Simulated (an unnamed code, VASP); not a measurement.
**Hf: VASP beside the unnamed code**

File INCAR:

```
PREC = Accurate
ENCUT = 520
EDIFF = 1E-6
ISMEAR = 1
SIGMA = 1.0
LREAL = F
LASPH = T
NELM = 100
ALGO = Normal
ISIF = 2
LWAVE = F
LCHARG = F
GGA = CA
NBANDS = 17
```

The input KPOINTS:

```
Automatic mesh
0
Gamma
  12 12 7
```

The input POSCAR:

```
Hf
1.0
    3.1183974891      0.0000000000      0.0000000000
   -1.5591987445      2.7006114446      0.0000000000
    0.0000000000      0.0000000000      4.9475473504
Hf
2
Direct
    0.3333333333      0.6666666667      0.2500000000
    0.6666666667      0.3333333333      0.7500000000
```

Input for the unnamed code:

```yaml
crystal:
  lattice:
    - [3.1183974891, 0.0, 0.0]
    - [-1.5591987445, 2.7006114446, 0.0]
    - [0.0, 0.0, 4.9475473504]
  atoms:
    - { symbol: Hf, position: [0.3333333333, 0.6666666667, 0.25] }
    - { symbol: Hf, position: [0.6666666667, 0.3333333333, 0.75] }
hamiltonian:
  xc: lda
  pseudopotentials:
    kind: paw
    paw:
      Hf: "pseudopotentials/Hf.paw"
basis:
  ecutwfc: 420
  fft_grid_basis: typed
kpoints:
  mp_grid: { grid: [12, 12, 7], shift: [0, 0, 0] }
magnetization:
  spin_polarized: false
scf:
  occupations: { method: cold, width: 1.0 }
  lower_state_search: "off"
output:
  stress: true
```

Alike in both runs: task single point; functional LDA; k mesh 12 × 12 × 7; no spin polarisation.

```csv
,VASP,unnamed code
version,VASP 6.6.1,unnamed code
potentials or method,"VASP PAW LDA potentials, release 64 (Hf_pv), cutoff 520 eV","plane waves (420 eV) with PAW, scalar-relativistic"
occupations,"methfessel-paxton of order 1, width 1 eV","cold, width 1 eV"
valence electrons in the cell,20,52
```

VASP gave:

- pressure (GPa): -0.2
- traceless stress, the component that is largest in VASP (GPa): 0.72

Question: What did the unnamed code give for the same quantities?

Answer: Pressure (GPa): 0.0; traceless stress, the component that is largest in VASP (GPa): 0.70.

LDA's correlation is that of Perdew and Zunger in VASP and of Perdew and Wang (1992) in the unnamed code. VASP's potentials hold 20 valence electrons a cell and the unnamed code's 52, so a difference there can come from the potentials and not from the codes.

Spin-orbit coupling is off throughout.

How long it took:

- unnamed code: 1.8 s of wall time on 2 threads of an Arm Neoverse V2, started by `dft run input.yaml --threads 2 --pin off --max-ram 5120MiB --backend cpu --events-out ev --progress --plain --runs-dir out`.

Each run was timed once on a host shared with other jobs, which can slow it. A time includes anything else that the run computed. The unnamed code was a development build. These times show the scale of the cost.
